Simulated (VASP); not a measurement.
# BaZrO3 (a.b) (Pm-3m) in VASP: single point with PBEsol

Aim: the single point of BaZrO3 (a.b) with PBEsol.

All numbers are computed with VASP 6.6.1; they aren't measurements. Logs are shortened: lines on timing, memory, paths and dates and some standing lists are left out, and cuts for length are marked.

### 1 The cell of the first run

The structure is cubic, space group Pm-3m (No. 221). Conventional cell: a = 4.181 Å, b = 4.181 Å, c = 4.181 Å, α = 90.00°, β = 90.00°, γ = 90.00°. Ba (site symmetry m-3m) has 12 O at 2.96 Å and 8 Zr at 3.62 Å within 3.9 Å. Within 2.8 Å of Zr (site symmetry m-3m) lie 6 O at 2.09 Å. O (site symmetry 4/mmm) has 2 Zr at 2.09 Å within 2.8 Å.

### 2 Single point, PBEsol

The input, INCAR:

```
SYSTEM = BaZrO3
ALGO = Normal
EDIFF = 1E-6
ENCUT = 600
GGA = PS
GGA_COMPAT = .FALSE.
ISIF = 2
ISMEAR = 0
LASPH = .TRUE.
LCHARG = .FALSE.
LREAL = .FALSE.
LWAVE = .FALSE.
NBANDS = 28
NELM = 120
PREC = Accurate
SIGMA = 0.02
```

The input, KPOINTS:

```
k-points
0
G
  6 6 6
  0 0 0
```

The input, POSCAR:

```
BaZrO3
1.0
    4.1807189703      0.0000000000      0.0000000000
    0.0000000000      4.1807189703      0.0000000000
    0.0000000000      0.0000000000      4.1807189703
Ba Zr O
1 1 3
Direct
    0.0000000000      0.0000000000      0.0000000000
    0.5000000000      0.5000000000      0.5000000000
    0.5000000000      0.5000000000      0.0000000000
    0.0000000000      0.5000000000      0.5000000000
    0.5000000000      0.0000000000      0.5000000000
```

Potentials or basis: VASP PAW PBE potentials, release 64 (Ba_sv, Zr_sv, O).

On the command line:

```sh
$ cat potpaw_PBE.64/Ba_sv/POTCAR potpaw_PBE.64/Zr_sv/POTCAR potpaw_PBE.64/O/POTCAR > POTCAR
$ mpirun -np 1 vasp_std > vasp.out
```

OUTCAR:

```text
SYSTEM = BaZrO3
   EDIFF = 1E-6
   ENCUT = 600
   GGA = PS
   ISIF = 2
   ISMEAR = 0
   LASPH = .TRUE.
   LREAL = .FALSE.
   NELM = 120
   PREC = Accurate

 ion  position               nearest neighbor table
   1  0.000  0.000  0.000-   3 2.96   4 2.96   5 2.96   4 2.96   5 2.96   3 2.96   4 2.96   4 2.96
                             3 2.96   5 2.96   5 2.96   3 2.96   2 3.62   2 3.62   2 3.62   2 3.62
   2  0.500  0.500  0.500-   3 2.09   4 2.09   5 2.09   3 2.09   5 2.09   4 2.09   1 3.62   1 3.62
                             1 3.62   1 3.62   1 3.62   1 3.62   1 3.62   1 3.62
   3  0.500  0.500  0.000-   2 2.09   2 2.09   1 2.96   1 2.96   1 2.96   1 2.96
   4  0.000  0.500  0.500-   2 2.09   2 2.09   1 2.96   1 2.96   1 2.96   1 2.96
   5  0.500  0.000  0.500-   2 2.09   2 2.09   1 2.96   1 2.96   1 2.96   1 2.96

  LATTYP: Found a simple cubic cell.
 ALAT       =     4.1807189703

  Lattice vectors:

 A1 = (   4.1807189703,   0.0000000000,   0.0000000000)
 A2 = (   0.0000000000,   4.1807189703,   0.0000000000)
 A3 = (   0.0000000000,   0.0000000000,   4.1807189703)

Analysis of symmetry for initial positions (statically):
=====================================================================
 Subroutine PRICEL returns:
 Original cell was already a primitive cell.

 Routine SETGRP: Setting up the symmetry group for a
 simple cubic supercell.

 Subroutine GETGRP returns: Found 48 space group operations
 (whereof 48 operations were pure point group operations)
 out of a pool of 48 trial point group operations.

The static configuration has the point symmetry O_h .

Analysis of symmetry for dynamics (positions and initial velocities):
=====================================================================
 Subroutine PRICEL returns:
 Original cell was already a primitive cell.

 Routine SETGRP: Setting up the symmetry group for a
 simple cubic supercell.

 Subroutine GETGRP returns: Found 48 space group operations
 (whereof 48 operations were pure point group operations)
 out of a pool of 48 trial point group operations.

The dynamic configuration has the point symmetry O_h .

 Subroutine INISYM returns: Found 48 space group operations
 (whereof 48 operations are pure point group operations),
 and found     1 'primitive' translations

----------------------------------------------------------------------------------------

                                     Primitive cell

  volume of cell :      73.0723

  direct lattice vectors                    reciprocal lattice vectors
     4.180718970  0.000000000  0.000000000     0.239193308  0.000000000  0.000000000
     0.000000000  4.180718970  0.000000000     0.000000000  0.239193308  0.000000000
     0.000000000  0.000000000  4.180718970     0.000000000  0.000000000  0.239193308

  length of vectors
     4.180718970  4.180718970  4.180718970     0.239193308  0.239193308  0.239193308

  position of ions in fractional coordinates (direct lattice)
     0.000000000  0.000000000  0.000000000
     0.500000000  0.500000000  0.500000000
     0.500000000  0.500000000  0.000000000
     0.000000000  0.500000000  0.500000000
     0.500000000  0.000000000  0.500000000

  ion indices of the primitive-cell ions
   primitive index   ion index
                 1           1
                 2           2
                 3           3
                 4           4
                 5           5

----------------------------------------------------------------------------------------

 KPOINTS: k-points

Automatic generation of k-mesh.
 Grid dimensions read from file:
 generate k-points for:    6    6    6

 Generating k-lattice:

  Cartesian coordinates                     Fractional coordinates (reciprocal lattice)
     0.039865551  0.000000000  0.000000000     0.166666667  0.000000000  0.000000000
     0.000000000  0.039865551  0.000000000     0.000000000  0.166666667  0.000000000
     0.000000000  0.000000000  0.039865551     0.000000000  0.000000000  0.166666667

  Length of vectors
     0.039865551  0.039865551  0.039865551

  Shift w.r.t. Gamma in fractional coordinates (k-lattice)
     0.000000000  0.000000000  0.000000000

 Subroutine IBZKPT returns following result:
 ===========================================

 Found     20 irreducible k-points:

 Following reciprocal coordinates:
            Coordinates               Weight
  0.000000  0.000000  0.000000      1.000000
  0.166667  0.000000  0.000000      6.000000
  0.333333  0.000000  0.000000      6.000000
  0.500000  0.000000  0.000000      3.000000
  0.166667  0.166667  0.000000     12.000000
  0.333333  0.166667  0.000000     24.000000
[... 12 lines left out ...]
  0.500000  0.500000  0.333333      6.000000
  0.500000  0.500000  0.500000      1.000000
   k-points           NKPTS =     20   k-points in BZ     NKDIM =     20   number of bands    NBANDS=     28
   number of dos      NEDOS =    301   number of ions     NIONS =      5
   total plane-waves  NPLWV =  46656
   dimension x,y,z NGX =    36 NGY =   36 NGZ =   36
   dimension x,y,z NGXF=    72 NGYF=   72 NGZF=   72
   ions per type =               1   1   3
   NGX,Y,Z   is equivalent  to a cutoff of  14.32, 14.32, 14.32 a.u.
   NGXF,Y,Z  is equivalent  to a cutoff of  28.63, 28.63, 28.63 a.u.
 SYSTEM =  BaZrO3
   PREC   = accura    normal or accurate (medium, high low for compatibility)
   ISTART =      0    job   : 0-new  1-cont  2-samecut
   ICHARG =      2    charge: 1-file 2-atom 10-const
   ISPIN  =      1    spin polarized calculation?
   LNONCOLLINEAR =      F non collinear calculations
   LSORBIT =      F    spin-orbit coupling
   LASPH  =      T    aspherical Exc in radial PAW
   ENCUT  =  600.0 eV  44.10 Ry    6.64 a.u.   8.35  8.35  8.35*2*pi/ulx,y,z
   NELM   =    120;   NELMIN=  2; NELMDL= -5     # of ELM steps
   EDIFF  = 0.1E-05   stopping-criterion for ELM
   LREAL  =      F    real-space projection
   EDIFFG = 0.1E-04   stopping-criterion for IOM
   NSW    =      0    number of steps for IOM
   IBRION =     -1    ionic relax: 0-MD 1-quasi-New 2-CG
   NFREE  =      0    steps in history (QN), initial steepest desc. (CG)
   ISIF   =      2    stress and relaxation
   ISYM   =      2    0-nonsym 1-usesym 2-fastsym
   POTIM  = 0.5000    time-step for ionic-motion
   TEBEG  =    0.0;   TEEND  =   0.0 temperature during run
   PSTRESS=    0.0 pullay stress
   NELECT =      40.0000    total number of electrons
   NUPDOWN=      -1.0000    fix difference up-down
   EMIN   =  10.00;   EMAX   =-10.00  energy-range for DOS
   EFERMI =   0.00;   METHOD = LEGACY
   ISMEAR =     0;   SIGMA  =   0.02  broadening in eV -4-tet -1-fermi 0-gaus
   EFERMI_NEDOS =   21; number of points for ismear=-14 and -15
   IALGO  =     38    algorithm
   IMIX   =      4    mixing-type and parameters
     AMIX     =   0.40;   BMIX     =  1.00
     AMIX_MAG =   1.60;   BMIX_MAG =  1.00
  volume/ion in A,a.u.               =      14.61        98.62
  Fermi-wavevector in a.u.,A,eV,Ry     =   1.339195  2.530712 24.401281  1.793444
  Thomas-Fermi vector in A             =   2.467606
   LORBIT       =      0    0 simple, 1 ext, 2 COOP (PROOUT), +10 PAW based schemes
   GGA     = PS    functional components
   LHFCALC =     F    Hartree Fock is set to
   AEXX    =    0.0000 exact exchange contribution
   IVDW    =     0    specifies the selected vdW correction
   LEPSILON=     F    determine dielectric tensor
   LRPA    =     F    only Hartree local field effects (RPA)
 non-spin polarized calculation
 Gauss-broadening in eV      SIGMA  =   0.02
  energy-cutoff  :      600.00
  volume of cell :       73.07
 maximum number of plane-waves:      2469
 NGX is ok and might be reduce to    36
   NGX = 17   NGY = 17   NGZ = 17

 number of electron      40.0000005 magnetization

 Free energy of the ion-electron system (eV)
  ---------------------------------------------------
  ext. energy  EPLUGINS =         0.00000000
  ---------------------------------------------------
  free energy    TOTEN  =       -43.62714224 eV

  energy without entropy =      -43.62714224  energy(sigma->0) =      -43.62714224

 E-fermi :   3.9339     XC(G=0): -11.0601

 val. band max:        3.6875573481   @ k =   0.5000   0.5000   0.5000
 cond. band min:       6.8108313885   @ k =   0.0000   0.0000   0.0000
 fundamental gap:      3.1232740404
 Fermi energy:         3.9338916976

 k-point     1 :       0.0000    0.0000    0.0000
  band No.  band energies     occupation
      1     -43.1401      2.00000
      2     -21.5295      2.00000
      3     -21.3613      2.00000
      4     -21.3613      2.00000
      5     -21.3613      2.00000
      6     -12.6145      2.00000
[... 20 lines left out ...]
     27      11.2353      0.00000
     28      11.2353      0.00000

 k-point     2 :       0.1667    0.0000    0.0000
  band No.  band energies     occupation
      1     -43.1392      2.00000
      2     -21.6030      2.00000
      3     -21.3594      2.00000
      4     -21.3594      2.00000
      5     -21.3387      2.00000
      6     -12.6243      2.00000
[... 20 lines left out ...]
     27      11.2366      0.00000
     28      11.9084      0.00000

 k-point     3 :       0.3333    0.0000    0.0000
  band No.  band energies     occupation
      1     -43.1374      2.00000
      2     -21.7344      2.00000
      3     -21.3556      2.00000
      4     -21.3556      2.00000
      5     -21.3034      2.00000
      6     -12.7380      2.00000
[... 20 lines left out ...]
     27      11.2856      0.00000
     28      11.4819      0.00000

 k-point     4 :       0.5000    0.0000    0.0000
  band No.  band energies     occupation
      1     -43.1365      2.00000
      2     -21.7960      2.00000
      3     -21.3537      2.00000
      4     -21.3537      2.00000
      5     -21.2872      2.00000
      6     -12.8017      2.00000
[... 454 lines left out ...]
     27      11.9658      0.00000
     28      12.6779      0.00000

 k-point    19 :       0.5000    0.5000    0.3333
  band No.  band energies     occupation
      1     -43.1304      2.00000
      2     -21.6096      2.00000
      3     -21.6096      2.00000
      4     -21.5447      2.00000
      5     -21.4006      2.00000
      6     -11.6456      2.00000
[... 20 lines left out ...]
     27      12.2368      0.00000
     28      13.0300      0.00000

 k-point    20 :       0.5000    0.5000    0.5000
  band No.  band energies     occupation
      1     -43.1295      2.00000
      2     -21.6069      2.00000
      3     -21.6069      2.00000
      4     -21.6069      2.00000
      5     -21.3909      2.00000
      6     -11.3479      2.00000
[... 20 lines left out ...]
     27      12.9037      0.00000
     28      12.9037      0.00000

------------------------ aborting loop because EDIFF is reached ----------------------------------------

  FORCE on cell =-STRESS in cart. coord.  units (eV):
  Direction    XX          YY          ZZ          XY          YZ          ZX
  --------------------------------------------------------------------------------------
  -------------------------------------------------------------------------------------
  Total        0.4693948      0.4693948      0.4693948     -0.0000000      0.0000000      0.0000000
  in kB       10.2919083     10.2919083     10.2919083     -0.0000000      0.0000000      0.0000000
  external PRESSURE =      10.2919083 kB  Pullay stress =       0.0000000 kB

 VOLUME and BASIS-vectors are now :
 -----------------------------------------------------------------------------
  energy-cutoff  :      600.00
  volume of cell :       73.07
      direct lattice vectors                 reciprocal lattice vectors
     4.180718970  0.000000000  0.000000000     0.239193308  0.000000000  0.000000000
     0.000000000  4.180718970  0.000000000     0.000000000  0.239193308  0.000000000
     0.000000000  0.000000000  4.180718970     0.000000000  0.000000000  0.239193308

 POSITION                                       TOTAL-FORCE (eV/Angst)
 -----------------------------------------------------------------------------------
      0.00000      0.00000      0.00000         0.000000      0.000000      0.000000
      2.09036      2.09036      2.09036         0.000000      0.000000      0.000000
      2.09036      2.09036      0.00000         0.000000      0.000000      0.000000
      0.00000      2.09036      2.09036         0.000000      0.000000      0.000000
      2.09036      0.00000      2.09036         0.000000      0.000000      0.000000
 -----------------------------------------------------------------------------------
    total drift:                                0.000000      0.000000      0.000000

  FREE ENERGIE OF THE ION-ELECTRON SYSTEM (eV)
  ---------------------------------------------------
  free  energy   TOTEN  =       -43.6271422432 eV

  energy  without entropy=      -43.6271422432  energy(sigma->0) =      -43.62714224
```

Run time: 42 s. Hardware: 1 thread of Intel Xeon Platinum 8375C at 2.90GHz (Ice Lake), shared host; peak memory 0.23 GiB.

What came out:

```yaml
Free_energy: -43.6271 eV
Pressure: 1.0 GPa
Band_gap_on_the_k_mesh: 3.12 eV, indirect (least direct gap 3.34 eV)
```

Caveat: the PAW data sets were made with another functional, which shifts forces and pressure a little; spin-orbit coupling is left out, which moves the levels of the heavy elements. A k mesh can miss the band edges.
